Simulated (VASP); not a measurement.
MnSb: single point with PBEsol+U

The system is MnSb.

```xyz
4
Lattice="4.1500 0.0000 0.0000 -2.0750 3.5940 0.0000 0.0000 0.0000 5.7800" Properties=species:S:1:pos:R:3 pbc="T T T"
Sb    2.0750    1.1980    4.3350
Sb    0.0000    2.3960    1.4450
Mn    0.0000    0.0000    2.8900
Mn    0.0000    0.0000    0.0000
```

```yaml
Program: VASP 6.6.1
Task: single point
Functional: PBEsol
Potentials_or_basis: VASP PAW PBE potentials, release 64 (Sb_d_GW, Mn_sv)
Cutoff: 680 eV
k_mesh: 7 × 7 × 5
Occupations: fermi-dirac, width 0.05 eV
Spin: collinear spin, ferromagnetic start
Starting_moments: "[0.0, 0.0, 4.0, 4.0] μB"
Hubbard_terms: Mn d U = 4.0 eV
```

```json
{
 "Pressure": "3.0 GPa",
 "Band gap on the k mesh": "zero (filled and empty bands overlap)",
 "Net moment": "7.96 μB per cell",
 "Site moments": "Sb -0.21; Mn +4.03 μB",
 "Valence electrons inside the program's atomic spheres": "Sb 12.84; Mn 12.89"
}
```

Stress tensor (GPa, compression positive):
```
2.18 0.00 0.00
0.00 2.18 0.00
0.00 0.00 4.59
```

Levels at points of the mesh, in eV from the Fermi level:
Spin up:
| k point | band 30 | band 31 | band 32 | band 33 | band 34 | band 35 | band 36 | band 37 | band 38 | band 39 |
| --- | --- | --- | --- | --- | --- | --- | --- | --- | --- | --- |
| (0.00, 0.00, 0.00) | -4.03 | -2.61 | 0.31 | 0.31 | 1.54 | 1.54 | 2.59 | 2.69 | 3.75 | 5.44 |
Spin down:
| k point | band 22 | band 23 | band 24 | band 25 | band 26 | band 27 | band 28 | band 29 | band 30 | band 31 |
| --- | --- | --- | --- | --- | --- | --- | --- | --- | --- | --- |
| (0.00, 0.00, 0.00) | -2.12 | -2.12 | 0.04 | 0.36 | 0.36 | 0.98 | 0.98 | 1.46 | 1.46 | 2.35 |

Eigenvalues of the final occupation matrices:
| site | spin | trace | eigenvalues |
| --- | --- | --- | --- |
| site 3 d | 1 | 4.36 | 0.85 0.85 0.88 0.89 0.89 |
| site 3 d | 2 | 0.35 | 0.02 0.02 0.06 0.12 0.12 |
| site 4 d | 1 | 4.36 | 0.85 0.85 0.88 0.89 0.89 |
| site 4 d | 2 | 0.35 | 0.02 0.02 0.06 0.12 0.12 |

Run time: 5.7 min on 1 thread of Intel(R) Xeon(R) Platinum 8259CL CPU @ 2.50GHz (Skylake/Cascade Lake) (shared host), peak memory 0.41 GiB.

Caveat: the PAW data sets were made with another functional, which shifts forces and pressure a little; spin-orbit coupling is left out, which moves the levels of the heavy elements; the run started ferromagnetic, and an antiferromagnetic order may lie lower in energy; the U is typed as a test and isn't derived for this compound. The state reached can hang on the start; a lower one may exist.
